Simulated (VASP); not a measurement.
A run of VASP 6.6.1:

Contents of INCAR:

```
ALGO = Normal
EDIFF = 1E-6
ENCUT = 690
GGA = PS
GGA_COMPAT = False
ISIF = 2
ISMEAR = -1
ISPIN = 2
LASPH = True
LCHARG = False
LMAXMIX = 4
LORBIT = 11
LREAL = False
LWAVE = False
MAGMOM = 2 2
NBANDS = 28
NELM = 200
PREC = Accurate
SIGMA = 0.05
```

Contents of KPOINTS:

```
k-points
0
Gamma
  12 12 7
```

POSCAR

```
Co
1.0
    2.4403245134      0.0000000000      0.0000000000
   -1.2201622567      2.1133830221      0.0000000000
    0.0000000000      0.0000000000      3.9387339055
Co
2
Direct
    0.6666666667      0.3333333333      0.7500000000
    0.3333333333      0.6666666667      0.2500000000
```

Potentials or basis: VASP PAW PBE potentials, release 64 (Co_sv).

Run with:

```sh
$ cat potpaw_PBE.64/Co_sv/POTCAR > POTCAR
$ mpirun -np 1 vasp_std > vasp.out
```

Hardware: 1 thread of Intel(R) Xeon(R) Platinum 8375C CPU @ 2.90GHz (Ice Lake) (shared host).

How long does it take, and how much memory?

Wall time 2.3 min on 1 thread of Intel(R) Xeon(R) Platinum 8375C CPU @ 2.90GHz (Ice Lake), on a shared host, peak memory 0.22 GiB. Counts: scf iterations 13, k points 76.
